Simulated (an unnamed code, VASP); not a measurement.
AlN: VASP beside the unnamed code

```xyz
8
Lattice="-1.6378 2.8368 0.0000 0.0000 0.0000 4.1006 4.9135 2.8368 0.0000" Properties=species:S:1:pos:R:3 pbc="T T T"
Al   -0.4960    2.1392    3.0755
Al    1.6378    4.7280    3.0755
Al    1.6378    0.9456    1.0252
Al    3.2757    3.7824    1.0252
N     0.0000    1.8912    1.0252
N     1.6378    4.7280    1.0252
N     1.6378    0.9456    3.0755
N     3.2757    3.7824    3.0755
```

Alike in both runs: task single point; functional LDA; k mesh 8 × 6 × 4; occupations gaussian, width 0.05 eV; no spin polarisation.

|  | VASP | unnamed code |
| --- | --- | --- |
| version | VASP 6.6.1 | unnamed code |
| potentials or method | VASP PAW LDA potentials, release 64 (Al, N) | scalar-relativistic, plane waves, PAW |
| plane-wave cutoff (eV) | 520 | 420 |
| valence electrons in the cell | 32 | 32 |

VASP gave:

* gap on the k mesh at the Fermi level (eV): 2.51
* least direct gap on the mesh (eV): 2.51
* pressure (GPa): 8.6
* traceless stress, the component that is largest in VASP (GPa): 12.24
* rms of the force components (eV/Å): 1.863

Problem. Estimate the unnamed code's values.

Solution. gap on the k mesh at the Fermi level (eV): 2.51; least direct gap on the mesh (eV): 2.51; pressure (GPa): 7.7; traceless stress, the component that is largest in VASP (GPa): 11.79; rms of the force components (eV/Å): 1.831.

The unnamed code warns that its potentials were made for another functional, while VASP's fit it. LDA's correlation is that of Perdew and Zunger in VASP and of Perdew and Wang (1992) in the unnamed code. Atom by atom the forces differ by 0.040 eV/Å (rms over components).

Cost of the runs:

|  | VASP | unnamed code |
| --- | --- | --- |
| wall time | not given | 10 s |
| run on | 1 core | 2 threads |
| processor | AMD EPYC 9R45 (Zen 5) | Arm Neoverse N1 |
| launch command | `mpirun -np 1 vasp_std > vasp.out` | `dft run input.yaml --threads 2 --pin off --max-ram 4096MiB --backend cpu --events-out ev --progress --plain --runs-dir out` |

Each run was timed once on a shared host, so it is rough. A time includes anything else that the run computed. The unnamed code was a development build. These times show the scale of the cost.
